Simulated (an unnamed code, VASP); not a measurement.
**Two plane-wave programs on Al4Cu**

```
Al Cu
1.0
    -2.83315    2.83315    0.00000
     2.83315    2.83315    0.00000
     1.41658   -1.41658   -9.55633
Al Cu
8 2
Direct
  0.41197 0.00000 0.82393
  0.91197 0.50000 0.82393
  0.80393 0.00000 0.60785
  0.30393 0.50000 0.60785
  0.19607 0.00000 0.39215
  0.69607 0.50000 0.39215
  0.58803 0.00000 0.17607
  0.08804 0.50000 0.17607
  0.00000 0.00000 0.00000
  0.50000 0.50000 0.00000
```

Alike in both runs: task single point; functional PBE; k mesh 6 × 6 × 6; occupations gaussian, width 0.2 eV; no spin polarisation.

```csv
,VASP,unnamed code
version,VASP 6.6.1,unnamed code
potentials or method,"VASP PAW PBE potentials, release 64 (Al, Cu)","scalar-relativistic, plane waves, PAW"
plane-wave cutoff (eV),520,420
valence electrons in the cell,46,62
```

```tsv
	VASP	unnamed code	unnamed code less VASP
gap on the k mesh at the Fermi level (eV)	none	none	-
pressure (GPa)	-0.1	-0.1	-0.05
traceless stress, the component that is largest in VASP (GPa)	-0.51	-0.55	-0.043
rms of the force components (eV/Å)	0.059	0.057	-0.0028
```

Atom by atom the forces differ by 0.007 eV/Å (rms over components). A gap of «none» marks a metal or a gap that the smearing closes. VASP's potentials hold 46 valence electrons a cell and the unnamed code's 62, so a difference there can come from the potentials and not from the codes.

Time and hardware:

|  | VASP | unnamed code |
| --- | --- | --- |
| wall time | not given | 9.3 s |
| run on | 1 core | 1 thread |
| processor | Intel Xeon 6975P-C (Granite Rapids) | Intel Xeon 6975P-C (Granite Rapids) |
| launch command | `mpirun -np 1 vasp_std > vasp.out` | `dft run input.yaml --threads 1 --pin off --max-ram 3072MiB --backend cpu --events-out ev --progress --plain --runs-dir out` |

Each run was timed once on a shared host, so it is rough. A run may also have computed things that aren't shown. The unnamed code was a development build. These times show the scale of the cost.
